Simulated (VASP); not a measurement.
# Si5N (I4/mmm) in VASP: single point with PBE

Aim: the single point of Si5N with PBE.

All numbers are computed with VASP 6.6.1; they aren't measurements. Logs are shortened: lines on timing, memory, paths and dates and some standing lists are left out, and cuts for length are marked.

## Step 1: The cell of the first run

Symmetry: I4/mmm, No. 139, tetragonal system. Conventional cell: a = 5.239 Å, b = 5.239 Å, c = 6.284 Å, α = 90.00°, β = 90.00°, γ = 90.00°. Within 3.2 Å of Si (site symmetry 2/m) lie 8 Si at 2.43 to 3.14 Å and 2 N at 2.43 Å. Within 3.2 Å of Si (site symmetry 4/mmm) lie 8 Si at 2.43 Å and 2 N at 3.14 Å. Within 3.2 Å of N (site symmetry 4/mmm) lie 10 Si at 2.43 to 3.14 Å.

The cell was generated, and may not be a known phase.

## Step 2: Single point, PBE

INCAR reads:

```
SYSTEM = Si5N
PREC = Accurate
ENCUT = 600
EDIFF = 1E-6
ISMEAR = 0
SIGMA = 0.2
LREAL = .False.
LASPH = .True.
NELM = 120
ALGO = Normal
ISIF = 2
LWAVE = .False.
LCHARG = .True.
GGA = PE
LELF = .True.
LVHAR = .True.
NBANDS = 22
GGA_COMPAT = .False.
```

KPOINTS reads:

```
Automatic mesh
0
Gamma
  5 5 5
  0 0 0
```

POSCAR reads:

```
Si5N
1.0
   -2.6193454086      2.6193454086      3.1421017632
    2.6193454086     -2.6193454086      3.1421017632
    2.6193454086      2.6193454086     -3.1421017632
Si N
5 1
Direct
    0.5000000000      0.5000000000      0.5000000000
    0.0000000000      0.0000000000      0.5000000000
    0.5000000000      0.0000000000      0.0000000000
    0.0000000000      0.5000000000      0.0000000000
    0.0000000000      0.0000000000      0.0000000000
    0.5000000000      0.5000000000      0.0000000000
```

Potentials or basis: VASP PAW PBE potentials, release 64 (Si, N).

Launch:

```sh
cat potpaw_PBE.64/Si/POTCAR potpaw_PBE.64/N/POTCAR > POTCAR
mpirun -np 1 vasp_std > vasp.out
```

OUTCAR:

```text
SYSTEM = Si5N
   PREC = Accurate
   ENCUT = 600
   EDIFF = 1E-6
   ISMEAR = 0
   LREAL = .False.
   LASPH = .True.
   NELM = 120
   ISIF = 2
   GGA = PE

 ion  position               nearest neighbor table
   1  0.500  0.500  0.500-   5 2.43   6 2.43   6 2.43   5 2.43   3 2.62   3 2.62   4 2.62   4 2.62
                             2 3.14   2 3.14
   2  0.000  0.000  0.500-   5 2.43   6 2.43   5 2.43   6 2.43   3 2.62   4 2.62   3 2.62   4 2.62
                             1 3.14   1 3.14
   3  0.500  0.000  0.000-   5 2.43   6 2.43   6 2.43   5 2.43   1 2.62   1 2.62   2 2.62   2 2.62
                             4 3.14   4 3.14
   4  0.000  0.500  0.000-   5 2.43   6 2.43   5 2.43   6 2.43   1 2.62   2 2.62   2 2.62   1 2.62
                             3 3.14   3 3.14
   5  0.000  0.000  0.000-   1 2.43   2 2.43   3 2.43   4 2.43   2 2.43   4 2.43   3 2.43   1 2.43

   6  0.500  0.500  0.000-   1 2.43   2 2.43   3 2.43   4 2.43   1 2.43   3 2.43   4 2.43   2 2.43

  LATTYP: Found a body centered tetragonal cell.
 ALAT       =     5.2386908172
 C/A-ratio  =     1.1995751889

  Lattice vectors:

 A1 = (  -2.6193454086,   2.6193454086,   3.1421017632)
 A2 = (   2.6193454086,  -2.6193454086,   3.1421017632)
 A3 = (   2.6193454086,   2.6193454086,  -3.1421017632)

Analysis of symmetry for initial positions (statically):
=====================================================================
 Subroutine PRICEL returns:
 Original cell was already a primitive cell.

 Routine SETGRP: Setting up the symmetry group for a
 body centered tetragonal supercell.

 Subroutine GETGRP returns: Found 16 space group operations
 (whereof 16 operations were pure point group operations)
 out of a pool of 16 trial point group operations.

The static configuration has the point symmetry D_4h.

Analysis of symmetry for dynamics (positions and initial velocities):
=====================================================================
 Subroutine PRICEL returns:
 Original cell was already a primitive cell.

 Routine SETGRP: Setting up the symmetry group for a
 body centered tetragonal supercell.

 Subroutine GETGRP returns: Found 16 space group operations
 (whereof 16 operations were pure point group operations)
 out of a pool of 16 trial point group operations.

The dynamic configuration has the point symmetry D_4h.

 Subroutine INISYM returns: Found 16 space group operations
 (whereof 16 operations are pure point group operations),
 and found     1 'primitive' translations

----------------------------------------------------------------------------------------

                                     Primitive cell

  volume of cell :      86.2315

  direct lattice vectors                    reciprocal lattice vectors
    -2.619345409  2.619345409  3.142101763     0.000000000  0.190887387  0.159129155
     2.619345409 -2.619345409  3.142101763     0.190887387  0.000000000  0.159129155
     2.619345409  2.619345409 -3.142101763     0.190887387  0.190887387  0.000000000

  length of vectors
     4.857442149  4.857442149  4.857442149     0.248515759  0.248515759  0.269955531

  position of ions in fractional coordinates (direct lattice)
     0.500000000  0.500000000  0.500000000
     0.000000000  0.000000000  0.500000000
     0.500000000  1.000000000  0.000000000
     1.000000000  0.500000000  0.000000000
     0.000000000  0.000000000  0.000000000
     0.500000000  0.500000000  0.000000000

  ion indices of the primitive-cell ions
   primitive index   ion index
                 1           1
                 2           2
                 3           3
                 4           4
                 5           5
                 6           6

----------------------------------------------------------------------------------------

 KPOINTS: Automatic mesh

Automatic generation of k-mesh.
 Grid dimensions read from file:
 generate k-points for:    5    5    5

 Generating k-lattice:

  Cartesian coordinates                     Fractional coordinates (reciprocal lattice)
     0.000000000  0.038177477  0.031825831     0.200000000 -0.000000000  0.000000000
     0.038177477  0.000000000  0.031825831    -0.000000000  0.200000000  0.000000000
     0.038177477  0.038177477  0.000000000     0.000000000  0.000000000  0.200000000

  Length of vectors
     0.049703152  0.049703152  0.053991106

  Shift w.r.t. Gamma in fractional coordinates (k-lattice)
     0.000000000  0.000000000  0.000000000

 Subroutine IBZKPT returns following result:
 ===========================================

 Found     18 irreducible k-points:

 Following reciprocal coordinates:
            Coordinates               Weight
  0.000000  0.000000  0.000000      1.000000
  0.200000  0.000000  0.000000      8.000000
  0.400000  0.000000 -0.000000      8.000000
  0.200000  0.200000  0.000000      8.000000
  0.400000  0.200000 -0.000000     16.000000
 -0.400000  0.200000  0.000000     16.000000
[... 10 lines left out ...]
 -0.400000  0.400000  0.400000      4.000000
 -0.400000 -0.400000  0.400000      2.000000
   k-points           NKPTS =     18   k-points in BZ     NKDIM =     18   number of bands    NBANDS=     22
   number of dos      NEDOS =    301   number of ions     NIONS =      6
   total plane-waves  NPLWV =  64000
   dimension x,y,z NGX =    40 NGY =   40 NGZ =   40
   dimension x,y,z NGXF=    80 NGYF=   80 NGZF=   80
   ions per type =               5   1
   NGX,Y,Z   is equivalent  to a cutoff of  13.69, 13.69, 13.69 a.u.
   NGXF,Y,Z  is equivalent  to a cutoff of  27.38, 27.38, 27.38 a.u.
 SYSTEM =  Si5N
   PREC   = accura    normal or accurate (medium, high low for compatibility)
   ISTART =      0    job   : 0-new  1-cont  2-samecut
   ICHARG =      2    charge: 1-file 2-atom 10-const
   ISPIN  =      1    spin polarized calculation?
   LNONCOLLINEAR =      F non collinear calculations
   LSORBIT =      F    spin-orbit coupling
   LASPH  =      T    aspherical Exc in radial PAW
   ENCUT  =  600.0 eV  44.10 Ry    6.64 a.u.   9.70  9.70  9.70*2*pi/ulx,y,z
   NELM   =    120;   NELMIN=  2; NELMDL= -5     # of ELM steps
   EDIFF  = 0.1E-05   stopping-criterion for ELM
   LREAL  =      F    real-space projection
[... 7 lines left out ...]
   TEBEG  =    0.0;   TEEND  =   0.0 temperature during run
   PSTRESS=    0.0 pullay stress
   NELECT =      25.0000    total number of electrons
   NUPDOWN=      -1.0000    fix difference up-down
   EMIN   =  10.00;   EMAX   =-10.00  energy-range for DOS
   EFERMI =   0.00;   METHOD = LEGACY
   ISMEAR =     0;   SIGMA  =   0.20  broadening in eV -4-tet -1-fermi 0-gaus
   EFERMI_NEDOS =   21; number of points for ismear=-14 and -15
   IALGO  =     38    algorithm
   IMIX   =      4    mixing-type and parameters
     AMIX     =   0.40;   BMIX     =  1.00
     AMIX_MAG =   1.60;   BMIX_MAG =  1.00
  volume/ion in A,a.u.               =      14.37        96.99
  Fermi-wavevector in a.u.,A,eV,Ry     =   1.083510  2.047537 15.973156  1.173994
  Thomas-Fermi vector in A             =   2.219578
   LORBIT       =      0    0 simple, 1 ext, 2 COOP (PROOUT), +10 PAW based schemes
   GGA     = PE    functional components
   LHFCALC =     F    Hartree Fock is set to
   AEXX    =    0.0000 exact exchange contribution
   IVDW    =     0    specifies the selected vdW correction
   LEPSILON=     F    determine dielectric tensor
   LRPA    =     F    only Hartree local field effects (RPA)
 non-spin polarized calculation
 Gauss-broadening in eV      SIGMA  =   0.20
  energy-cutoff  :      600.00
  volume of cell :       86.23
 maximum number of plane-waves:      2909
   NGX = 19   NGY = 19   NGZ = 19

 number of electron      25.0000001 magnetization

 Free energy of the ion-electron system (eV)
  ---------------------------------------------------
  ext. energy  EPLUGINS =         0.00000000
  ---------------------------------------------------
  free energy    TOTEN  =       -30.78981111 eV

  energy without entropy =      -30.72776510  energy(sigma->0) =      -30.75878811

 E-fermi :   8.6974     XC(G=0): -10.7794

 val. band max:        8.6695200534   @ k =   0.4000   0.2000  -0.0000
 cond. band min:       8.7078221576   @ k =   0.4000   0.0000  -0.0000
 fundamental gap:      0.0383021042
 Fermi energy:         8.6974152581

 k-point     1 :       0.0000    0.0000    0.0000
  band No.  band energies     occupation
      1      -7.1539      2.00000
      2      -2.8825      2.00000
      3       0.6859      2.00000
      4       2.2642      2.00000
      5       2.2642      2.00000
      6       3.1034      2.00000
[... 14 lines left out ...]
     21      15.9672      0.00000
     22      15.9672      0.00000

 k-point     2 :       0.2000    0.0000    0.0000
  band No.  band energies     occupation
      1      -6.9424      2.00000
      2      -3.1678      2.00000
      3       0.0973      2.00000
      4       1.5934      2.00000
      5       1.9385      2.00000
      6       2.4560      2.00000
[... 14 lines left out ...]
     21      15.7477      0.00000
     22      15.9329      0.00000

 k-point     3 :       0.4000    0.0000   -0.0000
  band No.  band energies     occupation
      1      -6.4887      2.00000
      2      -3.8030      2.00000
      3      -0.5688      2.00000
      4       1.2414      2.00000
      5       1.5598      2.00000
      6       1.9598      2.00000
[... 14 lines left out ...]
     21      14.4584      0.00000
     22      15.8601      0.00000
[... 326 lines left out ...]
 k-point    17 :      -0.4000    0.4000    0.4000
  band No.  band energies     occupation
      1      -6.1055      2.00000
      2      -2.7268      2.00000
      3      -2.5072      2.00000
      4      -0.5789      2.00000
      5      -0.4500      2.00000
      6       3.4688      2.00000
[... 14 lines left out ...]
     21      14.7060      0.00000
     22      14.7964      0.00000

 k-point    18 :      -0.4000   -0.4000    0.4000
  band No.  band energies     occupation
      1      -6.1241      2.00000
      2      -3.4034      2.00000
      3      -1.2596      2.00000
      4      -0.6402      2.00000
      5      -0.6402      2.00000
      6       2.8606      2.00000
[... 14 lines left out ...]
     21      15.3590      0.00000
     22      16.1605      0.00000

------------------------ aborting loop because EDIFF is reached ----------------------------------------

  FORCE on cell =-STRESS in cart. coord.  units (eV):
  Direction    XX          YY          ZZ          XY          YZ          ZX
  --------------------------------------------------------------------------------------
  -------------------------------------------------------------------------------------
  Total        0.1158530      0.1158530     -0.4388700      0.0000000     -0.0000000      0.0000000
  in kB        2.1525439      2.1525439     -8.1541870      0.0000000     -0.0000000      0.0000000
  external PRESSURE =      -1.2830331 kB  Pullay stress =       0.0000000 kB

 VOLUME and BASIS-vectors are now :
 -----------------------------------------------------------------------------
  energy-cutoff  :      600.00
  volume of cell :       86.23
      direct lattice vectors                 reciprocal lattice vectors
    -2.619345409  2.619345409  3.142101763     0.000000000  0.190887387  0.159129155
     2.619345409 -2.619345409  3.142101763     0.190887387  0.000000000  0.159129155
     2.619345409  2.619345409 -3.142101763     0.190887387  0.190887387  0.000000000

 POSITION                                       TOTAL-FORCE (eV/Angst)
 -----------------------------------------------------------------------------------
      1.30967      1.30967      1.57105        -0.000000      0.000000     -0.000000
      1.30967      1.30967     -1.57105        -0.000000      0.000000     -0.000000
     -1.30967      1.30967      1.57105        -0.000000      0.000000      0.000000
      1.30967     -1.30967      1.57105        -0.000000      0.000000     -0.000000
      0.00000      0.00000      0.00000        -0.000000      0.000000     -0.000000
      0.00000      0.00000      3.14210         0.000000     -0.000000     -0.000000
 -----------------------------------------------------------------------------------
    total drift:                               -0.000000     -0.000000      0.000000

  FREE ENERGIE OF THE ION-ELECTRON SYSTEM (eV)
  ---------------------------------------------------
  free  energy   TOTEN  =       -30.7898111129 eV

  energy  without entropy=      -30.7277651018  energy(sigma->0) =      -30.75878811
```

Run time: 55 s. Hardware: 1 thread of Intel Xeon 8481C, shared host; peak memory 0.24 GiB.

Results:

```
Free energy            : -30.7898 eV
Pressure               : -0.1 GPa
Band gap on the k mesh : zero (an odd number of electrons rules out a gap without spin polarisation)
```

Stress tensor (GPa, compression positive):
```
 0.22  0.00  0.00
 0.00  0.22  0.00
 0.00  0.00 -0.82
```

Caveat: an odd number of electrons without spin polarisation forces a metal; a magnetic or distorted state may lie lower.

The gap in the log of VASP goes by the Fermi energy; the results here count the filled bands.